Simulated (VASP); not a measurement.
# Mg16HO16 (a cell with a defect) in VASP: further runs

Aim: see how the results for Mg16HO16 (a cell with a defect) move with the level of theory and the settings. Levels: PBEsol, r2SCAN. Tasks: single point.

All numbers are computed with VASP 6.6.1; they aren't measurements. Logs are shortened: lines on timing, memory, paths and dates and some standing lists are left out, and cuts for length are marked.

**1. The cell of the first run**

The cell holds a defect, 33 atoms: a = 7.369 Å, b = 7.369 Å, c = 7.369 Å, α = 109.47°, β = 109.47°, γ = 109.47°.

**2. Single point, PBEsol**

INCAR reads:

```
ALGO     = Normal         # electronic algorithm
EDIFF    = 1E-6           # SCF threshold, eV
ENCUT    = 520            # plane-wave cutoff, eV
GGA      = PS             # functional
GGA_COMPAT= F            
ISIF     = 2              # what is computed and relaxed
ISMEAR   = -1             # smearing method
LASPH    = T              # aspherical terms in the spheres
LCHARG   = F              # write CHGCAR
LREAL    = Auto         
LWAVE    = F              # write WAVECAR
NBANDS   = 86             # bands
NELECT   = 130.0        
NELM     = 120            # most SCF steps
PREC     = Accurate       # precision mode
SIGMA    = 0.01           # smearing width, eV
```

KPOINTS reads:

```
Automatic mesh
0
Gamma
  1 1 1
  0.25 0.25 0.25
```

POSCAR reads:

```
Mg16HO16
1.0
   -4.2543812300      4.2543812300      4.2543812300
    4.2543812300     -4.2543812300      4.2543812300
    4.2543812300      4.2543812300     -4.2543812300
Mg O H
16 16 1
Direct
   -0.0071411900     -0.0064210500     -0.0072582200
    0.0000992000      0.2551034000      0.7496509000
    0.0041019300      0.5001267400      0.4993035000
    0.0001046300      0.7504641600      0.2542695900
    0.2543968500      0.0007628500      0.7496445300
    0.2451754400      0.2458526300      0.4953743100
    0.2451893200      0.4961821400      0.2450429800
    0.2544041600      0.7504630600     -0.0000291800
    0.4994644500      0.0047937600      0.4993391900
    0.4954969900      0.2458411200      0.2450305200
    0.4994513500      0.5001300300      0.0039468800
    0.5067664900      0.7504881300      0.7496854900
    0.7497811000      0.0007778300      0.2542825500
    0.7497813200      0.2551144100     -0.0000407900
    0.7498104500      0.5074567900      0.7496379600
    0.7497921500      0.7504758400      0.5066031000
    0.0021876300      0.0028702200      0.5064502400
   -0.0069983700      0.2460853300      0.2452668200
    0.0022023400      0.5072856300      0.0020640200
    0.0362251300      0.7504065600      0.7496056800
    0.2453826600     -0.0063277900      0.2452430200
    0.2453815100      0.2460609800     -0.0071409000
    0.2541776600      0.4980429900      0.7496500600
    0.2541790600      0.7504665000      0.4972360400
    0.5065788600      0.0028623100      0.0020558700
    0.4973623700      0.2548515600      0.7496476300
    0.4633689900      0.4640289600      0.4632318200
    0.4973761500      0.7504598900      0.2540515900
    0.7497796300      0.0369578800      0.7496562400
    0.7497752200      0.2548431100      0.4972249700
    0.7497741200      0.4980429800      0.2540219400
    0.7497587000      0.7504542900      0.0361014800
    0.7498452200      0.7505411400      0.7496937300
```

Potentials or basis: VASP PAW PBE potentials, release 64 (Mg, O, H).

Started as:

```console
cat potpaw_PBE.64/Mg/POTCAR potpaw_PBE.64/O/POTCAR potpaw_PBE.64/H/POTCAR > POTCAR
mpirun -np 1 vasp_std > vasp.out
```

OUTCAR:

```text
EDIFF = 1E-6
   ENCUT = 520
   GGA = PS
   ISIF = 2
   ISMEAR = -1
   LASPH = T
   LREAL = Auto
   NELECT = 130.0
   NELM = 120
   PREC = Accurate

 ion  position               nearest neighbor table
   1  0.993  0.994  0.993-  33 1.79  22 2.15  18 2.15  21 2.15  29 2.27  32 2.27  20 2.27  12 2.92
                            15 2.92  16 2.92   7 3.02   6 3.02  10 3.02  14 3.04   2 3.04  13 3.04
   2  0.000  0.255  0.750-  29 2.00  23 2.12  17 2.12  22 2.12  30 2.14  19 2.14   8 2.98  13 2.98
                             3 2.98   7 2.98  11 3.00   6 3.00  14 3.01   9 3.01  15 3.02   1 3.04
   3  0.004  0.500  0.499-  20 2.00  18 2.12  31 2.12  30 2.12  24 2.14  23 2.14   6 2.98   7 2.98
                             2 2.98   4 2.98  14 3.00  13 3.00   5 3.01   8 3.01  12 3.02  15 3.04
   4  0.000  0.750  0.254-  32 2.00  24 2.12  19 2.12  21 2.12  17 2.14  31 2.14  14 2.98   3 2.98
                             5 2.98   6 2.98   9 3.00   7 3.01  13 3.01  11 3.01  16 3.02  15 3.04
   5  0.254  0.001  0.750-  20 2.00  26 2.12  17 2.12  22 2.12  24 2.14  25 2.14   9 2.98   4 2.98
                            14 2.98  10 2.98   6 3.00  11 3.01   8 3.01   3 3.01  12 3.02  16 3.04
   6  0.245  0.246  0.495-  27 2.00  17 2.12  26 2.12  23 2.12  18 2.14  21 2.14   3 2.98   9 2.98
                             4 2.98  13 2.98   2 3.00   5 3.00   7 3.01  10 3.01   1 3.02  12 3.04
   7  0.245  0.496  0.245-  27 2.00  19 2.12  28 2.12  24 2.12  22 2.14  18 2.14   3 2.98  11 2.98
                             2 2.98  14 2.98   8 3.00   4 3.01  10 3.01   6 3.01   1 3.02  16 3.04
   8  0.254  0.750  1.000-  20 2.00  28 2.12  19 2.12  21 2.12  25 2.14  23 2.14   2 2.98  13 2.98
                            10 2.98  11 2.98   7 3.00   9 3.01   5 3.01   3 3.01  12 3.02  15 3.04
   9  0.499  0.005  0.499-  29 2.00  21 2.12  24 2.12  28 2.12  26 2.14  30 2.14   6 2.98  10 2.98
[... 16 lines left out ...]
  18  0.993  0.246  0.245-   3 2.12  13 2.12  14 2.12   7 2.14   6 2.14   1 2.15
  19  0.002  0.507  0.002-   7 2.12   8 2.12   4 2.12  14 2.14   2 2.14  15 2.15
  20  0.036  0.750  0.750-   3 2.00   8 2.00   5 2.00  15 2.27  16 2.27   1 2.27
  21  0.245  0.994  0.245-   9 2.12   8 2.12   4 2.12  10 2.14   6 2.14   1 2.15
  22  0.245  0.246  0.993-  11 2.12   5 2.12   2 2.12   7 2.14  10 2.14   1 2.15
[... 8 lines left out ...]
  31  0.750  0.498  0.254-  14 2.12  10 2.12   3 2.12  11 2.14   4 2.14  16 2.15
  32  0.750  0.750  0.036-  11 2.00  13 2.00   4 2.00  12 2.27  15 2.27   1 2.27
  33  0.750  0.751  0.750-   1 1.79  16 1.79  15 1.79  12 1.79

  LATTYP: Found a body centered cubic cell.
 ALAT       =     8.5087624600

  Lattice vectors:

 A1 = (  -4.2543812300,   4.2543812300,   4.2543812300)
 A2 = (   4.2543812300,  -4.2543812300,   4.2543812300)
 A3 = (   4.2543812300,   4.2543812300,  -4.2543812300)

Analysis of symmetry for initial positions (statically):
=====================================================================
 Subroutine PRICEL returns:
 Original cell was already a primitive cell.

 Routine SETGRP: Setting up the symmetry group for a
 body centered cubic supercell.

 Subroutine GETGRP returns: Found  1 space group operations
 (whereof  1 operations were pure point group operations)
 out of a pool of 48 trial point group operations.

The static configuration has the point symmetry C_1 .

Analysis of symmetry for dynamics (positions and initial velocities):
=====================================================================
 Subroutine PRICEL returns:
 Original cell was already a primitive cell.

 Routine SETGRP: Setting up the symmetry group for a
 body centered cubic supercell.

 Subroutine GETGRP returns: Found  1 space group operations
 (whereof  1 operations were pure point group operations)
 out of a pool of 48 trial point group operations.

The dynamic configuration has the point symmetry C_1 .

 Subroutine INISYM returns: Found  1 space group operations
 (whereof  1 operations are pure point group operations),
 and found     1 'primitive' translations

[... 41 lines left out ...]
   TEBEG  =    0.0;   TEEND  =   0.0 temperature during run
   PSTRESS=    0.0 pullay stress
   NELECT =     130.0000    total number of electrons
   NUPDOWN=      -1.0000    fix difference up-down
   EMIN   =  10.00;   EMAX   =-10.00  energy-range for DOS
   EFERMI =   0.00;   METHOD = LEGACY
   ISMEAR =    -1;   SIGMA  =   0.01  broadening in eV -4-tet -1-fermi 0-gaus
   EFERMI_NEDOS =   21; number of points for ismear=-14 and -15
   IALGO  =     38    algorithm
   IMIX   =      4    mixing-type and parameters
     AMIX     =   0.40;   BMIX     =  1.00
     AMIX_MAG =   1.60;   BMIX_MAG =  1.00
  volume/ion in A,a.u.               =       9.33        62.99
  Fermi-wavevector in a.u.,A,eV,Ry     =   1.228003  2.320590 20.517479  1.507992
  Thomas-Fermi vector in A             =   2.362945
   LORBIT       =      0    0 simple, 1 ext, 2 COOP (PROOUT), +10 PAW based schemes
   GGA     = PS    functional components
   LHFCALC =     F    Hartree Fock is set to
   AEXX    =    0.0000 exact exchange contribution
   IVDW    =     0    specifies the selected vdW correction
   LEPSILON=     F    determine dielectric tensor
   LRPA    =     F    only Hartree local field effects (RPA)
 non-spin polarized calculation
  energy-cutoff  :      520.00
  volume of cell :      308.01
 maximum number of plane-waves:      8280
 NGX is ok and might be reduce to    54

 number of electron     130.0000005 magnetization

 Free energy of the ion-electron system (eV)
  ---------------------------------------------------
  ext. energy  EPLUGINS =         0.00000000
  ---------------------------------------------------
  free energy    TOTEN  =      -193.97542309 eV

  energy without entropy =     -193.97542309  energy(sigma->0) =     -193.97542309

 E-fermi :   5.5294     XC(G=0): -11.2491

 val. band max:        5.2330789278   @ k =   0.2500   0.2500   0.2500
 cond. band min:       9.5464895179   @ k =   0.2500   0.2500   0.2500
 fundamental gap:      4.3134105901
 Fermi energy:         5.5294165341

 k-point     1 :       0.2500    0.2500    0.2500
  band No.  band energies     occupation
      1     -13.6836      2.00000
      2     -13.6835      2.00000
      3     -13.6834      2.00000
      4     -13.4650      2.00000
      5     -12.9017      2.00000
      6     -12.9016      2.00000
[... 69 lines left out ...]
     76      12.1367      0.00000
     77      12.1368      0.00000
 [bands above 77 left out]

------------------------ aborting loop because EDIFF is reached ----------------------------------------

  FORCE on cell =-STRESS in cart. coord.  units (eV):
  Direction    XX          YY          ZZ          XY          YZ          ZX
  --------------------------------------------------------------------------------------
  -------------------------------------------------------------------------------------
  Total        7.9125329      7.8952210      7.9049336     -0.0012083     -0.0018266     -0.0017867
  in kB       41.1582507     41.0682000     41.1187219     -0.0062854     -0.0095013     -0.0092939
  external PRESSURE =      41.1150575 kB  Pullay stress =       0.0000000 kB

 VOLUME and BASIS-vectors are now :
 -----------------------------------------------------------------------------
  energy-cutoff  :      520.00
  volume of cell :      308.01
      direct lattice vectors                 reciprocal lattice vectors
    -4.254381230  4.254381230  4.254381230     0.000000000  0.117525904  0.117525904
     4.254381230 -4.254381230  4.254381230     0.117525904  0.000000000  0.117525904
     4.254381230  4.254381230 -4.254381230     0.117525904  0.117525904  0.000000000

 POSITION                                       TOTAL-FORCE (eV/Angst)
 -----------------------------------------------------------------------------------
      4.22657      4.22044      4.22756         0.025023      0.025665      0.025572
      4.27419      2.10442     -2.10357        -0.000235     -0.000116     -0.011968
      4.23451      0.01395      0.02095         0.013030     -0.000176     -0.000653
      4.27408     -2.11056      2.11145         0.000399     -0.012732      0.000341
      2.11022      4.26833     -2.10373         0.000509     -0.000397     -0.010250
      2.11039      2.10463     -0.01849        -0.000527     -0.001183      0.012220
[... 25 lines left out ...]
      0.15655      0.15063      6.22889         0.005149      0.012249     -0.009026
      3.19244      3.18652      3.19373         0.000257     -0.000860      0.000006
 -----------------------------------------------------------------------------------
    total drift:                               -0.001687      0.014328     -0.003016

  FREE ENERGIE OF THE ION-ELECTRON SYSTEM (eV)
  ---------------------------------------------------
  free  energy   TOTEN  =      -193.9754230927 eV

  energy  without entropy=     -193.9754230927  energy(sigma->0) =     -193.97542309
```

Wall time 64 s (1 thread of Intel Xeon 8481C, shared host); peak memory 0.41 GiB.

Results:

```
Free energy   : -193.9754 eV
Largest force : 0.045 eV/Å
```

Forces in eV/Å, atoms in the order of the input:
```
Mg   0.025  0.026  0.026
Mg   0.000  0.000 -0.012
Mg   0.013  0.000 -0.001
Mg   0.000 -0.013  0.000
Mg   0.001  0.000 -0.010
Mg  -0.001 -0.001  0.012
Mg   0.001  0.010  0.000
Mg  -0.001 -0.012  0.001
Mg  -0.001  0.011 -0.001
Mg   0.012 -0.001 -0.001
Mg   0.000 -0.001  0.012
Mg   0.025 -0.027 -0.026
Mg  -0.012 -0.001  0.001
Mg  -0.012  0.000 -0.001
Mg  -0.025  0.026 -0.027
Mg  -0.026 -0.026  0.026
O   -0.002 -0.003  0.014
O    0.015  0.002  0.004
O   -0.004  0.015 -0.003
O   -0.008  0.011  0.007
O    0.004  0.016  0.002
O    0.004  0.002  0.016
O    0.003 -0.002 -0.014
O    0.003 -0.014 -0.002
O    0.015 -0.003 -0.001
O   -0.004  0.002 -0.014
O   -0.009 -0.008 -0.010
O   -0.002 -0.014  0.004
O    0.008 -0.008  0.009
O   -0.015  0.003 -0.003
O   -0.014 -0.002  0.002
O    0.005  0.012 -0.009
H    0.000 -0.001  0.000
```

Caveat: the k points lie up to 1.04 Å⁻¹ apart, too coarse for converged energies, forces and pressures; the cell carries a net charge on a neutralising background, which shifts energy and pressure; the cell is charged against a uniform background, so pressure and absolute levels hang on convention; the PAW data sets were made with another functional, which shifts forces and pressure a little.

**3. Single point, PBEsol**

INCAR reads:

```
SYSTEM = Mg16HO16
  PREC = Accurate
  ENCUT = 520
  EDIFF = 1E-6
  ISMEAR = -1
  SIGMA = 0.01
  LREAL = Auto
  LASPH = .True.
  NELM = 120
  ALGO = Normal
  ISIF = 2
  LWAVE = .False.
  LCHARG = .False.
  GGA = PS
  NELECT = 130.0
  NBANDS = 86
  GGA_COMPAT = .False.
```

KPOINTS is that of step 2.

POSCAR reads:

```
Mg16HO16
1.0
   -4.2543812300      4.2543812300      4.2543812300
    4.2543812300     -4.2543812300      4.2543812300
    4.2543812300      4.2543812300     -4.2543812300
Mg O H
16 16 1
Direct
    0.0030953100      0.0037841000      0.0039752000
   -0.0061877100      0.2488118400      0.7496544500
   -0.0061801900      0.4991332000      0.4993241600
    0.0030969000      0.7534522300      0.2542879900
    0.2481252300     -0.0055054100      0.7496485000
    0.2554145200      0.2560788800      0.5066043700
    0.2481363400      0.4991365300      0.2450119200
    0.2441330800      0.7494625700     -0.0000264400
    0.4984559500     -0.0055059100      0.4993190300
    0.4984548900      0.2488143400      0.2449955900
    0.4984556700      0.4991548400     -0.0073033800
    0.4984583700      0.7421996000      0.7496507400
    0.7527761000      0.0037879300      0.2542951300
    0.7487766300      0.2448307600     -0.0000298800
    0.7414998300      0.4991421100      0.7496298600
    0.7487821000      0.7494615400      0.4953252700
    0.0028486600      0.0035260900      0.5064634000
    0.0028557900      0.2559444900      0.2540473600
   -0.0059452500      0.4991319300      0.0020661100
   -0.0059392900      0.7515522100      0.7496553600
    0.2552627000      0.0035250200      0.2540424600
    0.2460402800      0.2467190500     -0.0071594900
    0.2119741900      0.4991355800      0.7496618500
    0.2460416500      0.7423193500      0.4972385200
    0.4984556200     -0.0052561200      0.0020648000
    0.4984432100      0.2126528900      0.7496342100
    0.4984686500      0.4991332800      0.4631735600
    0.4984536200      0.7515531100      0.2452581100
    0.7508711000     -0.0052574000      0.7496518400
    0.7416460200      0.2467166700      0.4972307900
    0.7508754000      0.4991352200      0.2452542000
    0.7849241300      0.7856109100      0.0361306400
    0.4984465200      0.4991402400      0.7496435800
```

Potentials or basis: VASP PAW PBE potentials, release 64 (Mg, O, H).

Started as:

```console
cat potpaw_PBE.64/Mg/POTCAR potpaw_PBE.64/O/POTCAR potpaw_PBE.64/H/POTCAR > POTCAR
mpirun -np 1 vasp_std > vasp.out
```

It took 2 min on 1 thread of Intel Xeon 8481C, shared host; peak memory 0.41 GiB.

Results (log left out):

```yaml
Free_energy: -193.9753 eV
Largest_force: 0.047 eV/Å
```

Forces on the atoms (eV/Å):
```
Mg  -0.001 -0.001 -0.014
Mg  -0.001  0.001  0.012
Mg   0.000  0.013  0.000
Mg  -0.001 -0.013 -0.001
Mg   0.001 -0.001  0.013
Mg  -0.026 -0.027 -0.028
Mg   0.001  0.011  0.000
Mg  -0.013  0.001  0.000
Mg   0.013  0.000  0.000
Mg   0.013  0.000 -0.001
Mg   0.026  0.026 -0.027
Mg   0.026 -0.026  0.026
Mg  -0.012 -0.001 -0.001
Mg   0.000 -0.013 -0.001
Mg  -0.026  0.026  0.025
Mg   0.001  0.000 -0.013
O   -0.003 -0.004 -0.014
O   -0.003 -0.014 -0.004
O   -0.004  0.016  0.003
O   -0.004  0.004  0.014
O   -0.014 -0.002 -0.001
O    0.004  0.002 -0.014
O    0.009 -0.007 -0.008
O    0.004 -0.015  0.003
O    0.014 -0.005  0.003
O   -0.010  0.010 -0.006
O   -0.009 -0.008  0.011
O    0.015  0.002 -0.002
O    0.004 -0.002  0.012
O   -0.014  0.003  0.004
O    0.003  0.014 -0.003
O    0.007  0.010  0.013
H    0.000  0.000  0.000
```

Levels at points of the mesh, in eV from the Fermi level:
```csv
k point,band 62,band 63,band 64,band 65,band 66,band 67,band 68,band 69
"(0.25, 0.25, 0.25)",-2.80,-2.80,-2.80,-0.28,4.04,4.04,4.04,4.86
```

Caveat: the k points lie up to 1.04 Å⁻¹ apart, too coarse for converged energies, forces and pressures; the cell carries a net charge on a neutralising background, which shifts energy and pressure; the cell is charged against a uniform background, so pressure and absolute levels hang on convention; the PAW data sets were made with another functional, which shifts forces and pressure a little.

**4. Single point, r2SCAN**

POSCAR is that of step 3.

INCAR.step1 reads:

```
SYSTEM = Mg16HO16
PREC     = Accurate       ! precision mode
ENCUT    = 580            ! plane-wave cutoff, eV
ISMEAR   = -1             ! smearing method
SIGMA    = 0.01           ! smearing width, eV
LREAL    = Auto         
LASPH    = .TRUE.         ! aspherical terms in the spheres
NELM     = 120            ! most SCF steps
NBANDS   = 86             ! bands
NELECT   = 130.0        
GGA      = PE             ! functional
ALGO     = Normal         ! electronic algorithm
EDIFF    = 1E-5           ! SCF threshold, eV
LWAVE    = .TRUE.         ! write WAVECAR
LCHARG   = .FALSE.        ! write CHGCAR
GGA_COMPAT= .FALSE.
```

INCAR.step2 reads:

```
SYSTEM = Mg16HO16
PREC     = Accurate       ! precision mode
ENCUT    = 580            ! plane-wave cutoff, eV
EDIFF    = 1E-6           ! SCF threshold, eV
ISMEAR   = -1             ! smearing method
SIGMA    = 0.01           ! smearing width, eV
LREAL    = Auto         
LASPH    = .TRUE.         ! aspherical terms in the spheres
NELM     = 120            ! most SCF steps
ALGO     = Normal         ! electronic algorithm
ISIF     = 2              ! what is computed and relaxed
LWAVE    = .FALSE.        ! write WAVECAR
LCHARG   = .TRUE.         ! write CHGCAR
METAGGA  = R2SCAN         ! meta-GGA
LMIXTAU  = .TRUE.       
LELF     = .TRUE.         ! ELF
LVHAR    = .TRUE.       
NBANDS   = 86             ! bands
NELECT   = 130.0        
ISTART   = 1            
GGA_COMPAT= .FALSE.
```

KPOINTS is that of step 3.

Started as:

```console
cat potpaw_PBE.64/Mg/POTCAR potpaw_PBE.64/O/POTCAR potpaw_PBE.64/H/POTCAR > POTCAR
cp INCAR.step1 INCAR
mpirun -np 1 vasp_std > vasp.out
cp INCAR.step2 INCAR
mpirun -np 1 vasp_std > vasp.out
```

Wall time 5.5 min (1 thread of Intel Xeon (Emerald Rapids), shared host); peak memory 0.56 GiB.

The run converged. Its results:

| Item | Value |
| --- | --- |
| Free energy | -252.2834 eV |
| Largest force | 0.095 eV/Å |

Forces in eV/Å, atoms in the order of the input:
```
Mg  -0.001  0.001 -0.044
Mg   0.004 -0.001  0.040
Mg   0.002  0.039 -0.004
Mg  -0.001 -0.043  0.001
Mg   0.000 -0.001  0.040
Mg   0.030  0.027  0.031
Mg   0.001  0.042  0.000
Mg  -0.041 -0.002 -0.005
Mg   0.043  0.002 -0.001
Mg   0.044  0.002  0.002
Mg  -0.028 -0.030  0.030
Mg  -0.029  0.030 -0.030
Mg  -0.043 -0.001  0.000
Mg   0.000 -0.043 -0.001
Mg   0.027 -0.029 -0.032
Mg  -0.001  0.001 -0.044
O   -0.006 -0.005 -0.023
O   -0.006 -0.024 -0.004
O   -0.007  0.023  0.007
O   -0.007  0.007  0.024
O   -0.024 -0.004 -0.004
O    0.005  0.007 -0.023
O    0.054 -0.054 -0.054
O    0.005 -0.025  0.008
O    0.023 -0.006  0.007
O   -0.054  0.055 -0.054
O   -0.054 -0.055  0.055
O    0.024  0.007 -0.005
O    0.006 -0.005  0.024
O   -0.023  0.007  0.007
O    0.005  0.023 -0.004
O    0.053  0.054  0.055
H    0.000  0.000  0.001
```

Levels at points of the mesh, in eV from the Fermi level:
```csv
k point,band 62,band 63,band 64,band 65,band 66,band 67,band 68,band 69
"(0.25, 0.25, 0.25)",-2.93,-2.93,-2.93,-0.33,4.86,4.86,4.86,5.70
```

Caveat: the k points lie up to 1.04 Å⁻¹ apart, too coarse for converged energies, forces and pressures; the cell carries a net charge on a neutralising background, which shifts energy and pressure; the cell is charged against a uniform background, so pressure and absolute levels hang on convention; the PAW data sets were made with another functional, which shifts forces and pressure a little.
